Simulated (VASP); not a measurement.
# SnSe2 (P-3m1) in VASP: a series of runs

Runs on SnSe2. Level: PBEsol. Tasks: single point.

Program: VASP 6.6.1. These are calculated values, not measurements. Logs are shortened: lines on timing, memory, paths and dates and some standing lists are left out, and cuts for length are marked.

## Step 1: The cell of the first run

It takes space group P-3m1 (No. 164, trigonal). Conventional cell: a = 3.720 Å, b = 3.720 Å, c = 5.378 Å, α = 90.00°, β = 90.00°, γ = 120.00°. Within 3.5 Å of Sn (site symmetry -3m) lie 6 Se at 2.66 Å. Se (site symmetry 3m) has 3 Sn at 2.66 Å and 3 Se at 3.09 Å within 3.5 Å.

## Step 2: Single point, PBEsol

The input, INCAR:

```
ALGO = Normal
EDIFF = 1E-6
ENCUT = 500
GGA = PS
GGA_COMPAT = False
ISIF = 2
ISMEAR = 0
LASPH = True
LCHARG = False
LREAL = False
LWAVE = False
NBANDS = 20
NELM = 120
PREC = Accurate
SIGMA = 0.1
```

The input, KPOINTS:

```
k-points
0
Gamma
  6 6 4
```

The input, POSCAR:

```
SnSe2
1.0
    3.7203576297      0.0000000000      0.0000000000
   -1.8601788149      3.2219242185      0.0000000000
    0.0000000000      0.0000000000      5.3776180897
Sn Se
1 2
Direct
    0.0000000000      0.0000000000      0.0000000000
    0.3333333333      0.6666666667      0.2932856350
    0.6666666667      0.3333333333      0.7067143650
```

Potentials or basis: VASP PAW PBE potentials, release 64 (Sn_d, Se).

On the command line:

```console
cat potpaw_PBE.64/Sn_d/POTCAR potpaw_PBE.64/Se/POTCAR > POTCAR
mpirun -np 1 vasp_std > vasp.out
```

OUTCAR:

```text
EDIFF = 1E-6
   ENCUT = 500
   GGA = PS
   ISIF = 2
   ISMEAR = 0
   LASPH = True
   LREAL = False
   NELM = 120
   PREC = Accurate

 ion  position               nearest neighbor table
   1  0.000  0.000  0.000-   2 2.66   3 2.66   3 2.66   2 2.66   3 2.66   2 2.66
   2  0.333  0.667  0.293-   1 2.66   1 2.66   1 2.66
   3  0.667  0.333  0.707-   1 2.66   1 2.66   1 2.66

  LATTYP: Found a hexagonal cell.
 ALAT       =     3.7203576297
 C/A-ratio  =     1.4454572987

  Lattice vectors:

 A1 = (   3.7203576297,   0.0000000000,   0.0000000000)
 A2 = (  -1.8601788149,   3.2219242185,   0.0000000000)
 A3 = (   0.0000000000,   0.0000000000,   5.3776180897)

Analysis of symmetry for initial positions (statically):
=====================================================================
 Subroutine PRICEL returns:
 Original cell was already a primitive cell.

 Routine SETGRP: Setting up the symmetry group for a
 hexagonal supercell.

 Subroutine GETGRP returns: Found 12 space group operations
 (whereof 12 operations were pure point group operations)
 out of a pool of 24 trial point group operations.

The static configuration has the point symmetry D_3d.

Analysis of symmetry for dynamics (positions and initial velocities):
=====================================================================
 Subroutine PRICEL returns:
 Original cell was already a primitive cell.

 Routine SETGRP: Setting up the symmetry group for a
 hexagonal supercell.

 Subroutine GETGRP returns: Found 12 space group operations
 (whereof 12 operations were pure point group operations)
 out of a pool of 24 trial point group operations.

The dynamic configuration has the point symmetry D_3d.

 Subroutine INISYM returns: Found 12 space group operations
 (whereof 12 operations are pure point group operations),
 and found     1 'primitive' translations

----------------------------------------------------------------------------------------

                                     Primitive cell

  volume of cell :      64.4600

  direct lattice vectors                    reciprocal lattice vectors
[... 80 lines left out ...]
   ISTART =      0    job   : 0-new  1-cont  2-samecut
   ICHARG =      2    charge: 1-file 2-atom 10-const
   ISPIN  =      1    spin polarized calculation?
   LNONCOLLINEAR =      F non collinear calculations
   LSORBIT =      F    spin-orbit coupling
   LASPH  =      T    aspherical Exc in radial PAW
   ENCUT  =  500.0 eV  36.75 Ry    6.06 a.u.   6.78  6.78  9.80*2*pi/ulx,y,z
   NELM   =    120;   NELMIN=  2; NELMDL= -5     # of ELM steps
   EDIFF  = 0.1E-05   stopping-criterion for ELM
   LREAL  =      F    real-space projection
   EDIFFG = 0.1E-04   stopping-criterion for IOM
   NSW    =      0    number of steps for IOM
   IBRION =     -1    ionic relax: 0-MD 1-quasi-New 2-CG
   NFREE  =      0    steps in history (QN), initial steepest desc. (CG)
   ISIF   =      2    stress and relaxation
   ISYM   =      2    0-nonsym 1-usesym 2-fastsym
   POTIM  = 0.5000    time-step for ionic-motion
   TEBEG  =    0.0;   TEEND  =   0.0 temperature during run
   PSTRESS=    0.0 pullay stress
   NELECT =      26.0000    total number of electrons
   NUPDOWN=      -1.0000    fix difference up-down
   EMIN   =  10.00;   EMAX   =-10.00  energy-range for DOS
   EFERMI =   0.00;   METHOD = LEGACY
   ISMEAR =     0;   SIGMA  =   0.10  broadening in eV -4-tet -1-fermi 0-gaus
   EFERMI_NEDOS =   21; number of points for ismear=-14 and -15
   IALGO  =     38    algorithm
   IMIX   =      4    mixing-type and parameters
     AMIX     =   0.40;   BMIX     =  1.00
     AMIX_MAG =   1.60;   BMIX_MAG =  1.00
  volume/ion in A,a.u.               =      21.49       145.00
  Fermi-wavevector in a.u.,A,eV,Ry     =   1.209584  2.285782 19.906588  1.463093
  Thomas-Fermi vector in A             =   2.345157
   LORBIT       =      0    0 simple, 1 ext, 2 COOP (PROOUT), +10 PAW based schemes
   GGA     = PS    functional components
   LHFCALC =     F    Hartree Fock is set to
   AEXX    =    0.0000 exact exchange contribution
   IVDW    =     0    specifies the selected vdW correction
   LEPSILON=     F    determine dielectric tensor
   LRPA    =     F    only Hartree local field effects (RPA)
 non-spin polarized calculation
 Gauss-broadening in eV      SIGMA  =   0.10
  energy-cutoff  :      500.00
  volume of cell :       64.46
 maximum number of plane-waves:      1651
 NGX is ok and might be reduce to    28

 number of electron      26.0000001 magnetization

 Free energy of the ion-electron system (eV)
  ---------------------------------------------------
  ext. energy  EPLUGINS =         0.00000000
  ---------------------------------------------------
  free energy    TOTEN  =       -12.67714971 eV

  energy without entropy =      -12.67420899  energy(sigma->0) =      -12.67567935

 E-fermi :   6.8614     XC(G=0): -10.6451

 val. band max:        6.8416346757   @ k =   0.1667  -0.0000   0.0000
 cond. band min:       6.9734765144   @ k =   0.0000   0.3333   0.2500
 fundamental gap:      0.1318418387
 Fermi energy:         6.8614288127

 k-point     1 :       0.0000    0.0000    0.0000
  band No.  band energies     occupation
      1     -14.9889      2.00000
      2     -14.9889      2.00000
      3     -14.9457      2.00000
      4     -14.9245      2.00000
      5     -14.9245      2.00000
      6      -8.6278      2.00000
[... 541 lines left out ...]
     19      15.6550      0.00000
     20      15.6550      0.00000

------------------------ aborting loop because EDIFF is reached ----------------------------------------

  FORCE on cell =-STRESS in cart. coord.  units (eV):
  Direction    XX          YY          ZZ          XY          YZ          ZX
  --------------------------------------------------------------------------------------
  -------------------------------------------------------------------------------------
  Total        3.9979233      3.9979233      4.0199795     -0.0000000      0.0000000      0.0000000
  in kB       99.3699516     99.3699516     99.9181653     -0.0000000      0.0000000      0.0000000
  external PRESSURE =      99.5526895 kB  Pullay stress =       0.0000000 kB

 VOLUME and BASIS-vectors are now :
 -----------------------------------------------------------------------------
  energy-cutoff  :      500.00
  volume of cell :       64.46
      direct lattice vectors                 reciprocal lattice vectors
     3.720357630  0.000000000  0.000000000     0.268791364  0.155186766  0.000000000
    -1.860178815  3.221924218  0.000000000     0.000000000  0.310373532  0.000000000
     0.000000000  0.000000000  5.377618090     0.000000000  0.000000000  0.185955935

 POSITION                                       TOTAL-FORCE (eV/Angst)
 -----------------------------------------------------------------------------------
      0.00000      0.00000      0.00000        -0.000000      0.000000      0.000000
     -0.00000      2.14795      1.57718        -0.000000     -0.000000      0.052183
      1.86018      1.07397      3.80044         0.000000      0.000000     -0.052183
 -----------------------------------------------------------------------------------
    total drift:                                0.000000     -0.000000      0.000000

  FREE ENERGIE OF THE ION-ELECTRON SYSTEM (eV)
  ---------------------------------------------------
  free  energy   TOTEN  =       -12.6771497079 eV

  energy  without entropy=      -12.6742089869  energy(sigma->0) =      -12.67567935
```

stdout:

```text
POSCAR found type information on POSCAR SnSe
 POSCAR found :  2 types and       3 ions
 scaLAPACK will be used
 -----------------------------------------------------------------------------
|                                                                             |
|                                                                             |
|     You enforced a specific xc type in the INCAR file but a different       |
|     I HOPE YOU KNOW WHAT YOU ARE DOING!                                     |
|                                                                             |
 -----------------------------------------------------------------------------

 LDA part: xc-table for (Slater+PW92), standard interpolation
 POSCAR, INCAR and KPOINTS ok, starting setup
 FFT: planning ... GRIDC
 FFT: planning ... GRID_SOFT
 FFT: planning ... GRID
 WAVECAR not read
 entering main loop
```

Run time: 33 s. Hardware: 1 thread of Intel Xeon 8481C, shared host; peak memory 0.19 GiB.

Results:

```yaml
Free_energy: -12.6771 eV
Pressure: 10.0 GPa
Largest_force: 0.052 eV/Å
Band_gap_on_the_k_mesh: zero (bands 13 and 14 overlap by 0.53 eV)
```

Forces in eV/Å, atoms in the order of the input:
```
Sn   0.000  0.000  0.000
Se   0.000  0.000  0.052
Se   0.000  0.000 -0.052
```

Caveat: the cell stands under pressure; semilocal functionals underestimate gaps, and a narrow one can read as zero; the PAW data sets were made with another functional, which shifts forces and pressure a little; spin-orbit coupling is left out, which moves the levels of the heavy elements.

## Step 3: Single point, PBEsol

This run uses another cell than the first one, of 18.97 Å³/atom.

The input, INCAR:

```
SYSTEM = SnSe2
PREC = Accurate ; ENCUT = 500
EDIFF = 1E-6 ; ISMEAR = 0
SIGMA = 0.1 ; LREAL = .False.
LASPH = .True. ; NELM = 120
ALGO = Normal ; ISIF = 2
LWAVE = .False. ; LCHARG = .True.
GGA = PS ; LELF = .True.
LVHAR = .True. ; NBANDS = 20
GGA_COMPAT = .False.
```

The input, KPOINTS:

```
Automatic mesh
0
Gamma
  6 6 4
  0 0 0
```

The input, POSCAR:

```
SnSe2
1.0
    3.5705124517      0.0000000000      0.0000000000
   -1.7852562259      3.0921544877      0.0000000000
    0.0000000000      0.0000000000      5.1555328880
Sn Se
1 2
Direct
    0.0000000000      0.0000000000      0.0000000000
    0.3333333333      0.6666666667      0.3059933163
    0.6666666667      0.3333333333      0.6940066837
```

Potentials or basis: VASP PAW PBE potentials, release 64 (Sn_d, Se).

On the command line:

```console
cat potpaw_PBE.64/Sn_d/POTCAR potpaw_PBE.64/Se/POTCAR > POTCAR
mpirun -np 1 vasp_std > vasp.out
```

Wall time 29 s (1 thread of Intel Xeon (Emerald Rapids), shared host); peak memory 0.18 GiB.

The run converged. Its results:

```yaml
Free_energy: -11.8727 eV
Pressure: 26.1 GPa
Largest_force: 0.053 eV/Å
Band_gap_on_the_k_mesh: zero (bands 13 and 14 overlap by 1.31 eV)
```

Forces on the atoms (eV/Å):
```
Sn   0.000  0.000  0.000
Se   0.000  0.000  0.053
Se   0.000  0.000 -0.053
```

Levels at points of the mesh, in eV from the Fermi level:
```tsv
k point	band 10	band 11	band 12	band 13	band 14	band 15	band 16	band 17
(0.00, 0.00, 0.00)	-1.92	-1.36	-1.36	-0.29	1.11	2.75	4.58	4.58
(0.50, 0.00, 0.00)	-5.60	-4.51	-4.32	-0.59	1.59	2.89	2.90	3.55
(0.00, 0.00, 0.50)	-2.17	-2.17	-0.71	-0.71	2.49	3.28	3.28	3.62
(0.50, 0.00, 0.50)	-3.21	-3.05	-2.84	-2.49	0.97	2.65	3.90	5.09
```

Caveat: the cell stands under pressure; the PAW data sets were made with another functional, which shifts forces and pressure a little; spin-orbit coupling is left out, which moves the levels of the heavy elements.

The gap in the log of VASP goes by the Fermi energy; the results here count the filled bands.